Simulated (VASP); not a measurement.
Input of a VASP 6.6.1 run:

Contents of INCAR:

```
PREC = Accurate ; ENCUT = 520
EDIFF = 1E-6 ; ISMEAR = 0
SIGMA = 0.05 ; LREAL = F
LASPH = T ; NELM = 60
ALGO = Normal ; ISIF = 2
LWAVE = F ; LCHARG = F
GGA = PE ; NBANDS = 15
```

File KPOINTS:

```
regular mesh
0
Gamma
  8 8 8
```

Contents of POSCAR:

```
KF
1.0
    0.0000000000      2.7105354767      2.9138256375
    2.7579698475      0.0000000000      2.9138256375
    2.7579698475      2.7105354767      0.0000000000
K F
1 1
Direct
    0.0000000000      0.0000000000      0.0000000000
    0.5000000000      0.5000000000      0.5000000000
```

Potentials or basis: VASP PAW PBE potentials, release 64 (K_sv, F).

Launch:

```console
$ cat potpaw_PBE.64/K_sv/POTCAR potpaw_PBE.64/F/POTCAR > POTCAR
$ mpirun -np 1 vasp_std > vasp.out
```

(1) What does it give for the band gap on the k mesh?

(2) Estimate the pressure.

## Answers

(1) 5.49 eV.

(2) -1.9 GPa.

Caveat: the cell differs from its parent crystal (normal strain along x +0.0175, normal strain along z +0.0750).

Timing: the PBE single point behind this (2 atoms in its input) needed 69 s of wall time on one MPI rank of Intel Xeon Platinum 8259CL (Skylake/Cascade Lake). The host was shared with other jobs, which can slow a run.
